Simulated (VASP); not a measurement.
Input of a VASP 6.6.1 run:

The input INCAR:

```
  PREC = Accurate
  ENCUT = 500
  EDIFF = 1E-6
  ISMEAR = 0
  SIGMA = 0.1
  LREAL = F
  LASPH = T
  NELM = 120
  ALGO = Normal
  ISIF = 2
  LWAVE = F
  LCHARG = T
  GGA = PE
  LELF = T
  LVHAR = T
  NBANDS = 24
  GGA_COMPAT = F
```

KPOINTS

```
Automatic mesh
0
Gamma
  6 6 2
```

Contents of POSCAR:

```
NbSe2I
1.0
    3.4502028180      0.0000000000      0.0000000000
   -1.7251014090      2.9879632886      0.0000000000
    0.0000000000      0.0000000000     10.1078783263
Nb Se I
1 2 1
Direct
    0.0000000000      0.0000000000      0.9729025400
    0.3333333333      0.6666666667      0.8064184948
    0.6666666667      0.3333333333      0.1393715130
    0.3333333333      0.6666666667      0.4513074222
```

Potentials or basis: VASP PAW PBE potentials, release 64 (Nb_sv, Se, I).

Launch:

```console
$ cat potpaw_PBE.64/Nb_sv/POTCAR potpaw_PBE.64/Se/POTCAR potpaw_PBE.64/I/POTCAR > POTCAR
$ mpirun -np 1 vasp_std > vasp.out
```

(1) Predict the band gap on the k mesh.

(2) Predict the largest force.

(3) Predict the pressure.

## Answers

(1) zero (bands 16 and 17 overlap by 0.26 eV).

(2) 0.072 eV/Å.

(3) 1.6 GPa.

Caveat: spin-orbit coupling is left out, which moves the levels of the heavy elements; this functional lacks dispersion, which binds layers or chains, so the pressure and a relaxed spacing across them are unreliable.

Timing: the PBE single point behind this (4 atoms in its input) took 48 s (wall time) on one MPI rank of Intel Xeon (Emerald Rapids). The host was shared, so the time is rough.
